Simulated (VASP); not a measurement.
Input of a VASP 6.6.1 run:

POSCAR

```
ZnGeSb2
1.0
    4.3293953797      0.0000000000      0.0000000000
    0.0000000000      4.3293953797      0.0000000000
    0.0000000000      0.0000000000      6.0774914114
Zn Sb Ge
1 2 1
Direct
    0.0000000000      0.0000000000      0.0000000000
    0.0000000000      0.5000000000      0.2389723063
    0.5000000000      0.0000000000      0.7610276937
    0.5000000000      0.5000000000      0.5000000000
```

The input INCAR.step1:

```
PREC     = Accurate       # precision mode
ENCUT    = 550            # plane-wave cutoff, eV
ISMEAR   = -1             # smearing method
SIGMA    = 0.02           # smearing width, eV
LREAL    = False          # projectors in reciprocal space
LASPH    = True           # aspherical terms in the spheres
NELM     = 120            # most SCF steps
NBANDS   = 26             # bands
GGA      = PE             # functional
ALGO     = Normal         # electronic algorithm
EDIFF    = 1E-5           # SCF threshold, eV
LWAVE    = True           # write WAVECAR
LCHARG   = False          # write CHGCAR
GGA_COMPAT= False
```

Contents of INCAR.step2:

```
PREC     = Accurate       # precision mode
ENCUT    = 550            # plane-wave cutoff, eV
EDIFF    = 1E-6           # SCF threshold, eV
ISMEAR   = -1             # smearing method
SIGMA    = 0.02           # smearing width, eV
LREAL    = False          # projectors in reciprocal space
LASPH    = True           # aspherical terms in the spheres
NELM     = 120            # most SCF steps
ALGO     = Normal         # electronic algorithm
ISIF     = 2              # what is computed and relaxed
LWAVE    = False          # write WAVECAR
LCHARG   = False          # write CHGCAR
METAGGA  = R2SCAN         # meta-GGA
LMIXTAU  = True         
NBANDS   = 26             # bands
ISTART   = 1            
GGA_COMPAT= False
```

File KPOINTS:

```
regular mesh
0
Gamma
  4 4 4
```

Potentials or basis: VASP PAW PBE potentials, release 64 (Zn, Sb, Ge_d).

Command:

```bash
$ cat potpaw_PBE.64/Zn/POTCAR potpaw_PBE.64/Sb/POTCAR potpaw_PBE.64/Ge_d/POTCAR > POTCAR
$ cp INCAR.step1 INCAR
$ mpirun -np 1 vasp_std > vasp.out
$ cp INCAR.step2 INCAR
$ mpirun -np 1 vasp_std > vasp.out
```

Question: Predict the largest force.

Answer: 0.020 eV/Å.

Question: Predict the pressure.

Answer: 0.3 GPa.

Question: What does it give for the band gap on the k mesh?

Answer: Zero (bands 18 and 19 overlap by 0.60 eV).

Forces in eV/Å, atoms in the order of the input:
```
Zn   0.000  0.000  0.000
Sb   0.000  0.000  0.020
Sb   0.000  0.000 -0.020
Ge   0.000  0.000  0.000
```

Caveat: the k points lie up to 0.36 Å⁻¹ apart, too coarse for converged energies and pressures of a metal; the PAW data sets were made with another functional, which shifts forces and pressure a little; spin-orbit coupling is left out, which moves the levels of the heavy elements.

Run time: the r2SCAN single point behind this (4 atoms in its input) took 3.4 min of wall time on one MPI rank of Intel Xeon (Emerald Rapids). The host was shared, so the time is rough.
